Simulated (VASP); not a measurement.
# Al9Ru7 (a cell with a defect) in VASP: relaxation of the atoms with PBE

Aim: the relaxation of the atoms of Al9Ru7 (a cell with a defect) with PBE.

All numbers are computed with VASP 6.6.1; they aren't measurements. Logs are shortened: lines on timing, memory, paths and dates and some standing lists are left out, and cuts for length are marked.

## Step 1: The cell of the first run

The cell holds a defect, 16 atoms: a = 6.008 Å, b = 6.008 Å, c = 6.008 Å, α = 90.00°, β = 90.00°, γ = 90.00°.

## Step 2: Relaxation of the atoms, PBE

File INCAR:

```
ALGO = Normal
EDIFF = 1E-6
EDIFFG = -0.025
ENCUT = 520
GGA = PE
IBRION = 2
ISIF = 2
ISMEAR = 0
KPAR = 2
LASPH = True
LCHARG = False
LREAL = Auto
LWAVE = False
NELM = 100
NSW = 65
PREC = Accurate
SIGMA = 0.1
```

File KPOINTS:

```
k-points
0
Gamma
  7 7 7
```

File POSCAR:

```
Al9Ru7
1.0
    6.0083537092      0.0000000000      0.0000000000
    0.0000000000     -6.0083537092      0.0000000000
    0.0000000000      0.0000000000     -6.0083537092
Al Ru
9 7
Direct
    0.0000000000      0.0000000000      0.0000000000
    0.0000000000      0.0000000000      0.5000000000
    0.0000000000      0.5000000000      0.0000000000
    0.0000000000      0.5000000000      0.5000000000
    0.5000000000      0.0000000000      0.0000000000
    0.5000000000      0.0000000000      0.5000000000
    0.5000000000      0.5000000000      0.0000000000
    0.5000000000      0.5000000000      0.5000000000
    0.2500000000      0.2500000000      0.2500000000
    0.2500000000      0.2500000000      0.7500000000
    0.2500000000      0.7500000000      0.2500000000
    0.2500000000      0.7500000000      0.7500000000
    0.7500000000      0.2500000000      0.2500000000
    0.7500000000      0.2500000000      0.7500000000
    0.7500000000      0.7500000000      0.2500000000
    0.7500000000      0.7500000000      0.7500000000
```

Potentials or basis: VASP PAW PBE potentials, release 64 (Al, Ru_pv).

On the command line:

```
$ cat potpaw_PBE.64/Al/POTCAR potpaw_PBE.64/Ru_pv/POTCAR > POTCAR
$ mpirun -np 2 vasp_std > vasp.out
```

OUTCAR:

```text
EDIFF = 1E-6
   EDIFFG = -0.025
   ENCUT = 520
   GGA = PE
   IBRION = 2
   ISIF = 2
   ISMEAR = 0
   LASPH = True
   LREAL = Auto
   NELM = 100
   NSW = 65
   PREC = Accurate

 ion  position               nearest neighbor table
   1  0.000  0.000  0.000-   9 2.60  10 2.60  11 2.60  12 2.60  13 2.60  14 2.60  15 2.60  16 2.60
                             5 3.00   2 3.00   3 3.00   2 3.00   3 3.00   5 3.00
   2  0.000  0.000  0.500-   9 2.60  10 2.60  11 2.60  12 2.60  13 2.60  14 2.60  15 2.60  16 2.60
                             6 3.00   1 3.00   4 3.00   1 3.00   4 3.00   6 3.00
   3  0.000  0.500  0.000-   9 2.60  10 2.60  11 2.60  12 2.60  13 2.60  14 2.60  15 2.60  16 2.60
                             7 3.00   1 3.00   4 3.00   4 3.00   1 3.00   7 3.00
   4  0.000  0.500  0.500-   9 2.60  10 2.60  11 2.60  12 2.60  13 2.60  14 2.60  15 2.60  16 2.60
                             8 3.00   2 3.00   3 3.00   3 3.00   2 3.00   8 3.00
   5  0.500  0.000  0.000-   9 2.60  10 2.60  11 2.60  12 2.60  13 2.60  14 2.60  15 2.60  16 2.60
                             7 3.00   1 3.00   6 3.00   6 3.00   7 3.00   1 3.00
   6  0.500  0.000  0.500-   9 2.60  10 2.60  11 2.60  12 2.60  13 2.60  14 2.60  15 2.60  16 2.60
                             8 3.00   2 3.00   5 3.00   5 3.00   8 3.00   2 3.00
   7  0.500  0.500  0.000-   9 2.60  10 2.60  11 2.60  12 2.60  13 2.60  14 2.60  15 2.60  16 2.60
                             8 3.00   3 3.00   5 3.00   8 3.00   5 3.00   3 3.00
   8  0.500  0.500  0.500-   9 2.60  10 2.60  11 2.60  12 2.60  13 2.60  14 2.60  15 2.60  16 2.60
                             7 3.00   4 3.00   6 3.00   7 3.00   6 3.00   4 3.00
   9  0.250  0.250  0.250-   1 2.60   2 2.60   3 2.60   4 2.60   5 2.60   6 2.60   7 2.60   8 2.60
                            10 3.00  11 3.00  13 3.00  10 3.00  11 3.00  13 3.00
  10  0.250  0.250  0.750-   1 2.60   2 2.60   3 2.60   4 2.60   5 2.60   6 2.60   7 2.60   8 2.60
                             9 3.00  12 3.00  14 3.00   9 3.00  12 3.00  14 3.00
  11  0.250  0.750  0.250-   1 2.60   2 2.60   3 2.60   4 2.60   5 2.60   6 2.60   7 2.60   8 2.60
                             9 3.00  12 3.00  15 3.00  12 3.00   9 3.00  15 3.00
  12  0.250  0.750  0.750-   1 2.60   2 2.60   3 2.60   4 2.60   5 2.60   6 2.60   7 2.60   8 2.60
                            10 3.00  11 3.00  16 3.00  11 3.00  10 3.00  16 3.00
  13  0.750  0.250  0.250-   1 2.60   2 2.60   3 2.60   4 2.60   5 2.60   6 2.60   7 2.60   8 2.60
                             9 3.00  14 3.00  15 3.00  14 3.00  15 3.00   9 3.00
  14  0.750  0.250  0.750-   1 2.60   2 2.60   3 2.60   4 2.60   5 2.60   6 2.60   7 2.60   8 2.60
                            10 3.00  13 3.00  16 3.00  13 3.00  16 3.00  10 3.00
  15  0.750  0.750  0.250-   1 2.60   2 2.60   3 2.60   4 2.60   5 2.60   6 2.60   7 2.60   8 2.60
                            11 3.00  13 3.00  16 3.00  16 3.00  13 3.00  11 3.00
  16  0.750  0.750  0.750-   1 2.60   2 2.60   3 2.60   4 2.60   5 2.60   6 2.60   7 2.60   8 2.60
                            12 3.00  14 3.00  15 3.00  15 3.00  14 3.00  12 3.00

  LATTYP: Found a simple cubic cell.
 ALAT       =     6.0083537092

  Lattice vectors:

 A1 = (   6.0083537092,   0.0000000000,   0.0000000000)
 A2 = (   0.0000000000,  -6.0083537092,   0.0000000000)
 A3 = (   0.0000000000,   0.0000000000,  -6.0083537092)

Analysis of symmetry for initial positions (statically):
[... 175 lines left out ...]
   GGA     = PE    functional components
   LHFCALC =     F    Hartree Fock is set to
   AEXX    =    0.0000 exact exchange contribution
   IVDW    =     0    specifies the selected vdW correction
   LEPSILON=     F    determine dielectric tensor
   LRPA    =     F    only Hartree local field effects (RPA)
 conjugate gradient relaxation of ions
 non-spin polarized calculation
 Gauss-broadening in eV      SIGMA  =   0.10
  energy-cutoff  :      520.00
  volume of cell :      216.90
 maximum number of plane-waves:      5856
 NGX is ok and might be reduce to    48

--------------------------------------- Ionic step        1  -------------------------------------------

 number of electron     124.9999973 magnetization

 Free energy of the ion-electron system (eV)
  ---------------------------------------------------
  ext. energy  EPLUGINS =         0.00000000
  ---------------------------------------------------
  free energy    TOTEN  =      -107.88901065 eV

  energy without entropy =     -107.85470386  energy(sigma->0) =     -107.87185726

------------------------ aborting loop because EDIFF is reached ----------------------------------------

  FORCE on cell =-STRESS in cart. coord.  units (eV):
  Direction    XX          YY          ZZ          XY          YZ          ZX
  --------------------------------------------------------------------------------------
  -------------------------------------------------------------------------------------
  Total        2.4214080      2.4214080      2.4214080      0.0000000     -0.0000000      0.0000000
  in kB       17.8859525     17.8859525     17.8859525      0.0000000     -0.0000000      0.0000000
  external PRESSURE =      17.8859525 kB  Pullay stress =       0.0000000 kB
[... 137 lines left out ...]
--------------------------------------- Ionic step        4  -------------------------------------------

 number of electron     124.9999973 magnetization

 Free energy of the ion-electron system (eV)
  ---------------------------------------------------
  ext. energy  EPLUGINS =         0.00000000
  ---------------------------------------------------
  free energy    TOTEN  =      -108.33575251 eV

  energy without entropy =     -108.29025750  energy(sigma->0) =     -108.31300500

 E-fermi :  10.5954     XC(G=0): -12.2932

 val. band max:       10.5864898705   @ k =   0.2857   0.2857   0.0000
 cond. band min:      10.6095440160   @ k =   0.4286   0.1429   0.0000
 fundamental gap:      0.0230541455
 Fermi energy:        10.5954401815

 k-point     1 :       0.0000    0.0000    0.0000
  band No.  band energies     occupation
      1     -31.4133      2.00000
      2     -31.4133      2.00000
      3     -31.4133      2.00000
      4     -31.3839      2.00000
      5     -31.3839      2.00000
      6     -31.3839      2.00000
[... 1529 lines left out ...]
     73      14.9372      0.00000
     74      14.9372      0.00000
 [bands above 74 left out]

------------------------ aborting loop because EDIFF is reached ----------------------------------------

  FORCE on cell =-STRESS in cart. coord.  units (eV):
  Direction    XX          YY          ZZ          XY          YZ          ZX
  --------------------------------------------------------------------------------------
  -------------------------------------------------------------------------------------
  Total        3.6990659      3.6990659      3.6990659     -0.0000000      0.0000000      0.0000000
  in kB       27.3234901     27.3234901     27.3234901     -0.0000000      0.0000000      0.0000000
  external PRESSURE =      27.3234901 kB  Pullay stress =       0.0000000 kB
[... 31 lines left out ...]
  FREE ENERGIE OF THE ION-ELECTRON SYSTEM (eV)
  ---------------------------------------------------
  free  energy   TOTEN  =      -108.3357525116 eV

  energy  without entropy=     -108.2902574974  energy(sigma->0) =     -108.31300500

 reached required accuracy - stopping structural energy minimisation
```

It took 6.5 min on 2 MPI ranks of AMD EPYC 9R45 (Zen 5), shared host; peak memory 0.43 GiB.

What came out:

```
Free energy               : -108.3358 eV
Energy gained by relaxing : 27.9 meV/atom
Ionic steps               : 4
Pressure after relaxing   : 2.7 GPa
Band gap on the k mesh    : zero (an odd number of electrons rules out a gap without spin polarisation)
```

The path:
```tsv
step	energy change (eV)	largest force (eV/Å)	pressure (GPa)
1	0.0000	1.1903	1.79
2	-0.3807	0.4680	2.20
3	-0.4465	0.0280	2.76
4	-0.4467	0.0017	2.73
```

Final structure:
```yaml
crystal:
  lattice:
    - [6.00835, 0.00000, 0.00000]
    - [0.00000, -6.00835, 0.00000]
    - [0.00000, 0.00000, -6.00835]
  atoms:
    - { symbol: Al, position: [0.99111, 0.99111, 0.99111] }
    - { symbol: Al, position: [0.99111, 0.99111, 0.50889] }
    - { symbol: Al, position: [0.99111, 0.50889, 0.99111] }
    - { symbol: Al, position: [0.99111, 0.50889, 0.50889] }
    - { symbol: Al, position: [0.50889, 0.99111, 0.99111] }
    - { symbol: Al, position: [0.50889, 0.99111, 0.50889] }
    - { symbol: Al, position: [0.50889, 0.50889, 0.99111] }
    - { symbol: Al, position: [0.50889, 0.50889, 0.50889] }
    - { symbol: Al, position: [0.25000, 0.25000, 0.25000] }
    - { symbol: Ru, position: [0.25000, 0.25000, 0.75000] }
    - { symbol: Ru, position: [0.25000, 0.75000, 0.25000] }
    - { symbol: Ru, position: [0.25000, 0.75000, 0.75000] }
    - { symbol: Ru, position: [0.75000, 0.25000, 0.25000] }
    - { symbol: Ru, position: [0.75000, 0.25000, 0.75000] }
    - { symbol: Ru, position: [0.75000, 0.75000, 0.25000] }
    - { symbol: Ru, position: [0.75000, 0.75000, 0.75000] }
```

The gap in the log of VASP goes by the Fermi energy; the results here count the filled bands.